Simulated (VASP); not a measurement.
A run of VASP 6.6.1 is set up as follows.

INCAR

```
SYSTEM = ZnS
PREC = Accurate ; ENCUT = 600
EDIFF = 1E-8 ; ISMEAR = 0
SIGMA = 0.01 ; LREAL = .False.
LASPH = .True. ; NELM = 100
ALGO = Normal ; ISIF = 3
LWAVE = .False. ; LCHARG = .True.
NBANDS = 16 ; IBRION = 6
NFREE = 2 ; POTIM = 0.015
NSW = 1
```

The input KPOINTS:

```
Automatic mesh
0
Gamma
  8 8 8
  0 0 0
```

Contents of POSCAR:

```
ZnS
1.0
    0.0000000000      2.6484702499      2.6484702499
    2.6484702499      0.0000000000      2.6484702499
    2.6484702499      2.6484702499      0.0000000000
Zn S
1 1
Direct
    0.7500000000      0.7500000000      0.7500000000
    0.0000000000      0.0000000000      0.0000000000
```

Potentials or basis: VASP PAW LDA potentials, release 64 (Zn, S).

Command:

```bash
$ cat potpaw_LDA.64/Zn/POTCAR potpaw_LDA.64/S/POTCAR > POTCAR
$ mpirun -np 1 vasp_std > vasp.out
```

(1) Estimate the elastic constants C11, C12, C44.

(2) What does it give for the Voigt bulk modulus?

(3) Predict the highest phonon frequency at Γ, LO-TO splitting left out.

Answers

(1) 117, 72, 52 GPa.

(2) 87 GPa.

(3) 292 cm⁻¹.

Run time: the LDA elastic-constant run behind this (2 atoms in its input) took 6.3 min on one MPI rank of Intel Xeon 6975P-C (Granite Rapids). The host was shared with other jobs, which can slow a run.
